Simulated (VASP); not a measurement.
Crystal: Fe2B.

```
Fe B
1.0
    -2.54950    2.54950    2.12000
     2.54950   -2.54950    2.12000
     2.54950    2.54950   -2.12000
Fe B
4 2
Cartesian
  3.4010 0.8515 0.0000
  0.8515 1.6980 0.0000
  -0.8515 1.6980 2.1200
  1.6980 0.8515 2.1200
  0.0000 0.0000 3.1800
  0.0000 0.0000 1.0600
```

Base run:

```yaml
Program: VASP 6.6.1
Functional: r2SCAN
Potentials_or_basis: VASP PAW PBE potentials, release 64 (Fe, B)
Cutoff: 520 eV
k_mesh: 7 × 7 × 7
Occupations: fermi-dirac, width 0.05 eV
Spin: no spin polarisation
```

Its results: pressure -26.0 GPa; largest force 0.186 eV/Å.

**Question.** The run is repeated on the same cell with these changes: spin from no spin polarisation to collinear spin, ferromagnetic start; further incar settings from ALGO = Normal; EDIFF = 1e-06; NBANDS = 28 to ALGO = Normal; EDIFF = 1e-06; NBANDS = 32. What comes out?

**Answer.** Pressure -0.6 GPa; net moment 9.35 μB per cell; site moments Fe +2.47; B -0.18 μB; largest force 0.027 eV/Å.

Caveats: the PAW data sets were made with another functional, which shifts forces and pressure a little; the stress differs along the axes, from -29 to -20 GPa (at least some runs).

Of two timed runs behind this (r2SCAN single point; inputs of 6 atoms), the shorter needed 2.7 min of wall time and the longer 6.1 min, on one MPI rank of Intel Xeon 8481C. Launch command: `mpirun -np 1 vasp_std > vasp.out`. The hosts were shared, so the times are rough.
